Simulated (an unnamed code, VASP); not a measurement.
**W in VASP and in the unnamed code**

The input INCAR:

```
ALGO     = Fast           # electronic algorithm
EDIFF    = 1E-7           # SCF threshold, eV
EDIFFG   = -0.01          # ionic threshold
ENCUT    = 600            # plane-wave cutoff, eV
GGA      = PS             # functional
IBRION   = 2              # ionic algorithm
ISIF     = 3              # what is computed and relaxed
ISMEAR   = 0              # smearing method
LASPH    = T              # aspherical terms in the spheres
LCHARG   = F              # write CHGCAR
LREAL    = F              # projectors in reciprocal space
LWAVE    = F              # write WAVECAR
NELM     = 80             # most SCF steps
NSW      = 100            # ionic steps
PREC     = Accurate       # precision mode
SIGMA    = 0.1            # smearing width, eV
```

File KPOINTS:

```
k-points
0
Gamma
  28 28 28
```

File POSCAR:

```
W
1.0
   -1.3431616846      1.3431616846      2.2188642146
    1.3431616846     -1.3431616846      2.2188642146
    1.3431616846      1.3431616846     -2.2188642146
W
1
Direct
    0.0000000000      0.0000000000      0.0000000000
```

Input for the unnamed code:

```yaml
crystal:
  lattice:
    - [-1.3431616846, 1.3431616846, 2.2188642146]
    - [1.3431616846, -1.3431616846, 2.2188642146]
    - [1.3431616846, 1.3431616846, -2.2188642146]
  atoms:
    - { symbol: W, position: [0.0, 0.0, 0.0] }
basis:
  ecutwfc: 420
kpoints:
  mp_grid: { grid: [28, 28, 28] }
hamiltonian:
  xc: pbesol
scf:
  occupations: { method: gaussian, width: 0.1 }
output:
  forces: true
  stress: true
  eigenvalues: true
relax:
  adjacent_minimum: "off"
  f_tol: 0.01
  max_steps: 80
  cell: { stress_tol: 0.05 }
```

Alike in both runs: task relaxation of cell and atoms; functional PBEsol; k mesh 28 × 28 × 28; occupations gaussian, width 0.1 eV; no spin polarisation.

```csv
,VASP,unnamed code
version,VASP 6.6.1,unnamed code
potentials or method,"VASP PAW PBE potentials, release 64 (W_sv)","scalar-relativistic, plane waves, PAW"
plane-wave cutoff (eV),600,420
valence electrons in the cell,14,14
```

|  | VASP | unnamed code | unnamed code less VASP |
| --- | --- | --- | --- |
| gap on the k mesh at the Fermi level, each at its own relaxed structure (eV) | none | none | - |
| relaxed volume (Å³/atom) | 16.06 | 16.03 | -0.035 |
| relaxed length of the cell vector where the two differ most in proportion (Å) | 2.941 | 2.941 | -0.0009 |

VASP's potentials were made for PBE, not for PBEsol. A gap of «none» marks a metal or a gap that the smearing closes.

Spin-orbit coupling is off throughout.
